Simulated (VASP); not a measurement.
Input of a VASP 6.6.1 run:

INCAR

```
SYSTEM = CdI2
ALGO = Normal
EDIFF = 1E-6
ENCUT = 500
GGA = PE
GGA_COMPAT = .False.
ISIF = 2
ISMEAR = -1
LASPH = .True.
LCHARG = .True.
LELF = .True.
LREAL = .False.
LVHAR = .True.
LWAVE = .False.
NBANDS = 20
NELM = 120
PREC = Accurate
SIGMA = 0.02
```

KPOINTS

```
k-points
0
Gamma
  6 6 4
  0 0 0
```

The input POSCAR:

```
CdI2
1.0
    4.2440000000      0.0000000000      0.0000000000
   -2.1220000000      3.6754118100      0.0000000000
    0.0000000000      0.0000000000      6.8590000000
Cd I
1 2
Direct
    0.0000000000      0.0000000000      0.0000000000
    0.3333333333      0.6666666667      0.2419103076
    0.6666666667      0.3333333333      0.7508000000
```

Potentials or basis: VASP PAW PBE potentials, release 64 (Cd, I).

Launch:

```console
$ cat potpaw_PBE.64/Cd/POTCAR potpaw_PBE.64/I/POTCAR > POTCAR
$ mpirun -np 1 vasp_std > vasp.out
```

(1) Predict the band gap on the k mesh.

(2) Predict the pressure.

(3) What does it give for the largest force?

Results:

(1) 2.45 eV (least direct gap 2.65 eV).

(2) 2.4 GPa.

(3) 0.355 eV/Å.

Caveat: spin-orbit coupling is left out, which moves the levels of the heavy elements; this functional lacks dispersion, which binds layers or chains, so the pressure and a relaxed spacing across them are unreliable.

Timing: the PBE single point behind this (3 atoms in its input) took 39 s (wall time) on one MPI rank of Intel Xeon 8259CL. The host was shared with other jobs.
